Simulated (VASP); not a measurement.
# Si: electric field gradients with PBEsol

Si:

```
Si
1.0
     2.49812    0.00000    0.00000
     0.00000    2.49812    0.00000
     0.00000    0.00000    2.49812
Si
1
Cartesian
  0.0000 0.0000 0.0000
```

This isn't the form of Si at room conditions, which is diamond.

```
Program                : VASP 6.6.1
Task                   : electric field gradients
Functional             : PBEsol
Potentials or basis    : VASP PAW PBE potentials, release 64 (Si)
Cutoff                 : 400 eV
k mesh                 : 14 × 14 × 14
Occupations            : fermi-dirac, width 0.03 eV
Spin                   : no spin polarisation
Dipole correction      : no
Further INCAR settings : ALGO = Normal; EDIFF = 1e-08; NBANDS = 8
```

| Property | Result |
| --- | --- |
| Pressure | 2.3 GPa |
| Band gap on the k mesh | zero (bands 2 and 3 overlap by 10.46 eV) |
| Largest electric field gradient by atom | under 0.05 V/Å² on every atom |

Levels at points of the mesh, in eV from the Fermi level:
```tsv
k point	band 1	band 2	band 3	band 4	band 5	band 6	band 7
(0.00, 0.00, 0.00)	-13.59	7.41	7.41	7.86	7.86	7.86	15.96
(0.50, 0.00, 0.00)	-8.79	-6.87	10.13	11.41	11.41	14.70	14.70
(0.50, 0.50, 0.00)	-3.43	-3.05	-3.05	1.18	14.87	17.42	17.42
(0.50, 0.50, 0.50)	0.54	0.54	0.54	4.02	4.97	4.97	4.97
```

Run time: 5.7 s on 1 thread of Intel(R) Xeon(R) 6975P-C (Granite Rapids), on a shared host, peak memory 0.1 GiB.

Caveat: the PAW data sets were made with another functional, which shifts forces and pressure a little.
